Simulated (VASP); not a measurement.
# Y (P6_3/mmc) in VASP: elastic constants with LDA

Aim: the elastic constants of Y with LDA.

Everything below comes from runs of VASP 6.6.1. Logs are shortened: lines on timing, memory, paths and dates and some standing lists are left out, and cuts for length are marked.

### 1 The cell of the first run

Symmetry: P6_3/mmc, No. 194, hexagonal system. The conventional cell has a = 3.323 Å, b = 3.323 Å, c = 5.269 Å, α = 90.00°, β = 90.00°, γ = 120.00°. Within 4.3 Å of Y (site symmetry -6m2) lie 12 Y at 3.26 to 3.32 Å.

### 2 Elastic constants, LDA

INCAR

```
  PREC = Accurate
  ENCUT = 600
  EDIFF = 1E-8
  ISMEAR = -1
  SIGMA = 0.1
  LREAL = F
  LASPH = T
  NELM = 60
  ALGO = Normal
  ISIF = 3
  LWAVE = F
  LCHARG = T
  IBRION = 6
  NFREE = 2
  POTIM = 0.015
  NSW = 1
  KPAR = 4
```

KPOINTS

```
regular mesh
0
Gamma
  16 16 8
```

POSCAR

```
Y
1.0
    3.3232378568      0.0000000000      0.0000000000
   -1.6616189284      2.8780084068      0.0000000000
    0.0000000000      0.0000000000      5.2693728646
Y
2
Direct
    0.3333333333      0.6666666667      0.2500000000
    0.6666666667      0.3333333333      0.7500000000
```

Potentials or basis: VASP PAW LDA potentials, release 64 (Y_sv).

Command:

```bash
> cat potpaw_LDA.64/Y_sv/POTCAR > POTCAR
> mpirun -np 4 vasp_std > vasp.out
```

OUTCAR:

```text
PREC = Accurate
   ENCUT = 600
   EDIFF = 1E-8
   ISMEAR = -1
   LREAL = F
   LASPH = T
   NELM = 60
   ISIF = 3
   IBRION = 6
   NFREE = 2
   POTIM = 0.015
   NSW = 1

 ion  position               nearest neighbor table
   1  0.333  0.667  0.250-   2 3.26   2 3.26   2 3.26   2 3.26   2 3.26   2 3.26
   2  0.667  0.333  0.750-   1 3.26   1 3.26   1 3.26   1 3.26   1 3.26   1 3.26

  LATTYP: Found a hexagonal cell.
 ALAT       =     3.3232378568
 C/A-ratio  =     1.5856141184

  Lattice vectors:

 A1 = (   3.3232378568,   0.0000000000,   0.0000000000)
 A2 = (  -1.6616189284,   2.8780084068,   0.0000000000)
 A3 = (   0.0000000000,   0.0000000000,   5.2693728646)

Analysis of symmetry for initial positions (statically):
=====================================================================
 Subroutine PRICEL returns:
 Original cell was already a primitive cell.

 Routine SETGRP: Setting up the symmetry group for a
 hexagonal supercell.

 Subroutine GETGRP returns: Found 24 space group operations
 (whereof 12 operations were pure point group operations)
 out of a pool of 24 trial point group operations.

The static configuration has the point symmetry D_3d.
 The point group associated with its full space group is D_6h.

Analysis of symmetry for dynamics (positions and initial velocities):
=====================================================================
 Subroutine PRICEL returns:
 Original cell was already a primitive cell.

 Routine SETGRP: Setting up the symmetry group for a
 hexagonal supercell.

 Subroutine GETGRP returns: Found 24 space group operations
 (whereof 12 operations were pure point group operations)
 out of a pool of 24 trial point group operations.

The dynamic configuration has the point symmetry D_3d.
 The point group associated with its full space group is D_6h.
[... 775 lines left out ...]
     13       5.4827      0.00001
     14       6.2026      0.00000
     15       6.4118      0.00000

 [... further k-points ...]

------------------------ aborting loop because EDIFF is reached ----------------------------------------

  FORCE on cell =-STRESS in cart. coord.  units (eV):
  Direction    XX          YY          ZZ          XY          YZ          ZX
  --------------------------------------------------------------------------------------
  -------------------------------------------------------------------------------------
  Total        3.0647528      3.0647528      3.0862369      0.0000000      0.0000000     -0.0000000
  in kB       97.4302063     97.4302063     98.1131973      0.0000000      0.0000000     -0.0000000
  external PRESSURE =      97.6578700 kB  Pullay stress =       0.0000000 kB
[... 17 lines left out ...]
  FREE ENERGIE OF THE ION-ELECTRON SYSTEM (eV)
  ---------------------------------------------------
  free  energy   TOTEN  =       -13.6958208591 eV

  energy  without entropy=      -13.5993940381  energy(sigma->0) =      -13.64760745

 INTERNAL STRAIN TENSORS FROM STRAINED CELLS
 ============================================

 INTERNAL STRAIN TENSOR FOR ION    1 for displacements in x,y,z  (eV/Angst):
          X           Y           Z          XY          YZ          ZX
  --------------------------------------------------------------------------------
  x     0.00000     0.00000    -0.00000    -1.60644    -0.00000    -0.00000
  y    -1.60760     1.60504     0.00000     0.00006     0.00039    -0.00060
  z     0.00000     0.00000     0.00000     0.00000    -0.00233     0.00000

 INTERNAL STRAIN TENSORS FROM DISPLACED ATOMS
 ============================================

 INTERNAL STRAIN TENSOR FOR ION    1 for displacements in x,y,z  (eV/Angst):
          X           Y           Z          XY          YZ          ZX
  --------------------------------------------------------------------------------
  x     0.00000     0.00000     0.00000    -1.60591     0.00000     0.00000
  y    -1.60591     1.60591     0.00000    -0.00000     0.00000     0.00000
  z     0.00000    -0.00000    -0.00000     0.00000     0.00000     0.00000

 INTERNAL STRAIN TENSOR FOR ION    2 for displacements in x,y,z  (eV/Angst):
          X           Y           Z          XY          YZ          ZX
  --------------------------------------------------------------------------------
  x     0.00000     0.00000     0.00000     1.60591     0.00000     0.00000
  y     1.60591    -1.60591     0.00000     0.00000     0.00000     0.00000
  z    -0.00000     0.00000     0.00000     0.00000     0.00000     0.00000

 Eigenvectors and eigenvalues of the dynamical matrix
 ----------------------------------------------------

   1 f  =    5.226257 THz    32.837542 2PiTHz  174.329170 cm-1    21.614053 meV
             X         Y         Z           dx          dy          dz
     -0.000000  1.918672  1.317343     0.000000    0.000000    0.707107
      1.661619  0.959336  3.952030    -0.000000    0.000000   -0.707107
[... 16 lines left out ...]
   5 f  =    0.000000 THz     0.000000 2PiTHz    0.000000 cm-1     0.000000 meV
             X         Y         Z           dx          dy          dz
     -0.000000  1.918672  1.317343     0.000000    0.000000    0.707107
      1.661619  0.959336  3.952030    -0.000000    0.000000    0.707107

   6 f/i=    0.000000 THz     0.000000 2PiTHz    0.000000 cm-1     0.000000 meV
             X         Y         Z           dx          dy          dz
     -0.000000  1.918672  1.317343     0.707107    0.000000   -0.000000
      1.661619  0.959336  3.952030     0.707107    0.000000    0.000000

--------------------------------------------------------------------------------------------------------

 ELASTIC MODULI CONTR FROM IONIC RELAXATION (kBar)
 Direction    XX          YY          ZZ          XY          YZ          ZX
 --------------------------------------------------------------------------------
 XX         -82.3494     82.3494      0.0000     -0.0000      0.0000      0.0000
 YY          82.3494    -82.3494     -0.0000      0.0000      0.0000      0.0000
 ZZ           0.0000     -0.0000     -0.0000      0.0000      0.0000      0.0000
 XY          -0.0000      0.0000      0.0000    -82.3494      0.0000      0.0000
 YZ           0.0000      0.0000      0.0000      0.0000      0.0000      0.0000
 ZX           0.0000      0.0000      0.0000      0.0000      0.0000      0.0000
 --------------------------------------------------------------------------------

 TOTAL ELASTIC MODULI (kBar)
 Direction    XX          YY          ZZ          XY          YZ          ZX
 --------------------------------------------------------------------------------
 XX        1000.0897    372.2562    424.4048     -0.0000     -0.0000      0.0000
 YY         372.2562   1000.0897    424.4048      0.0000      0.0000     -0.0000
 ZZ         424.4048    424.4048   1168.9658      0.0000     -0.0000      0.0000
 XY          -0.0000      0.0000      0.0000    313.9167     -0.0000      0.0000
 YZ          -0.0000      0.0000     -0.0000     -0.0000    249.6095      0.0000
 ZX           0.0000     -0.0000     -0.0000      0.0000      0.0000    249.6095
 --------------------------------------------------------------------------------
```

OSZICAR:

```text
N       E                     dE             d eps       ncg     rms          rms(c)
DAV:   1     0.964394691189E+02    0.96439E+02   -0.12812E+04  4500   0.159E+03
DAV:   2    -0.636208336419E+01   -0.10280E+03   -0.10185E+03  5571   0.316E+02
DAV:   3    -0.137733618086E+02   -0.74113E+01   -0.73129E+01  8240   0.506E+01
[... 206 lines left out ...]
DAV:   4    -0.136958221125E+02    0.51520E-04   -0.12954E-04 10150   0.879E-02    0.256E-02
DAV:   5    -0.136958211322E+02    0.98031E-06   -0.23370E-05  8511   0.279E-02    0.683E-03
DAV:   6    -0.136958208807E+02    0.25151E-06   -0.21133E-06  7384   0.174E-02    0.177E-03
DAV:   7    -0.136958208680E+02    0.12697E-07   -0.42225E-07  8294   0.542E-03    0.815E-04
DAV:   8    -0.136958208591E+02    0.89512E-08   -0.46193E-08  7265   0.233E-03
  17 F= -.13695821E+02 E0= -.13647607E+02  d E =-.964268E-01
```

It took 19 min on 4 MPI ranks of Intel Xeon 6975P-C (Granite Rapids), shared host; peak memory 0.96 GiB.

What came out:

| Quantity | Value |
| --- | --- |
| Voigt bulk modulus | 72 GPa |
| Highest phonon frequency at Γ | 174 cm⁻¹ |

Phonon frequencies in cm⁻¹ (negative: imaginary):
```tsv
q point	frequencies
(0.000, 0.000, 0.000)	0 0 0 78 78 174
```

Elastic tensor in Voigt notation (GPa, in the Cartesian axes of the cell as first typed):
```
110  47  52   0   0   0
 47 110  52   0   0   0
 52  52 127   0   0   0
  0   0   0  25   0   0
  0   0   0   0  25   0
  0   0   0   0   0  31
```

Clamped-ion elastic tensor (GPa):
```
118  39  52   0   0   0
 39 118  52   0   0   0
 52  52 127   0   0   0
  0   0   0  25   0   0
  0   0   0   0  25   0
  0   0   0   0   0  40
```

Note on the elastic constants: the cell is under a pressure of 9.8 GPa, the mean of the first three numbers on the first "in kB" line of OUTCAR. That line isn't among those quoted here. With IBRION = 6, VASP's tables follow a convention in which the nine constants of the upper-left block (C11, C12, …, C33) lack the cell's pressure, while stability, moduli and sound speeds follow from the slopes of stress against strain, which include it. So 9.8 GPa was added to those nine, and the others, such as C44, are unchanged. That makes C11 110 GPa in place of 100, and the Voigt bulk modulus 72 GPa in place of 62. The table in the OUTCAR excerpt is as VASP printed it.

Caveat: the cell is under stress, which shifts elastic constants.
